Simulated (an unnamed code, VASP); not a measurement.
## AlGaN2: VASP beside the unnamed code

```xyz
8
Lattice="0.0000 2.2192 2.2192 2.2192 0.0000 2.2192 8.8770 8.8770 -0.0001" Properties=species:S:1:pos:R:3 pbc="T T T"
Al    0.0153    0.0153   -0.0154
Al    2.2050    2.2050    0.0143
Ga    4.4229    4.4229    0.0155
Ga    6.6723    6.6723   -0.0147
N     1.1089    1.1089    1.1103
N     3.2926    3.2926    1.1459
N     5.5498    5.5498    1.1078
N     7.8026    7.8026    1.0743
```

Alike in both runs: task single point; functional PBEsol; k mesh 6 × 6 × 6; occupations gaussian, width 0.02 eV; no spin polarisation.

|  | VASP | unnamed code |
| --- | --- | --- |
| version | VASP 6.6.1 | unnamed code |
| potentials or method | VASP PAW PBE potentials, release 64 (Al, Ga_d, N), cutoff 600 eV | scalar-relativistic, plane waves, PAW |
| valence electrons in the cell | 52 | 52 |

The unnamed code gave:

| Item | Value |
| --- | --- |
| gap on the k mesh at the Fermi level (eV) | 2.51 |
| least direct gap on the mesh (eV) | 2.51 |
| pressure (GPa) | 0.0 |
| rms of the force components (eV/Å) | 0.001 |

Q: What did VASP give for the same quantities?

A: gap on the k mesh at the Fermi level (eV): 2.52; least direct gap on the mesh (eV): 2.52; pressure (GPa): -0.3; rms of the force components (eV/Å): 0.005.

VASP's potentials were made for PBE, not for PBEsol, and the unnamed code warns of the same on its side. Atom by atom the forces differ by 0.005 eV/Å (rms over components). The unnamed code's warnings: structure snapped to symmetry.

Cost of the runs:

- unnamed code: 1.8 s of wall time on 8 threads of an Arm Neoverse V2, started by `dft run input.yaml --threads 8 --pin off --max-ram 20480MiB --backend cpu --events-out ev --progress --plain --runs-dir out`.

Each time is that of a single run on a shared host, so it is rough. A run may also have computed things that aren't shown. The unnamed code was a development build.
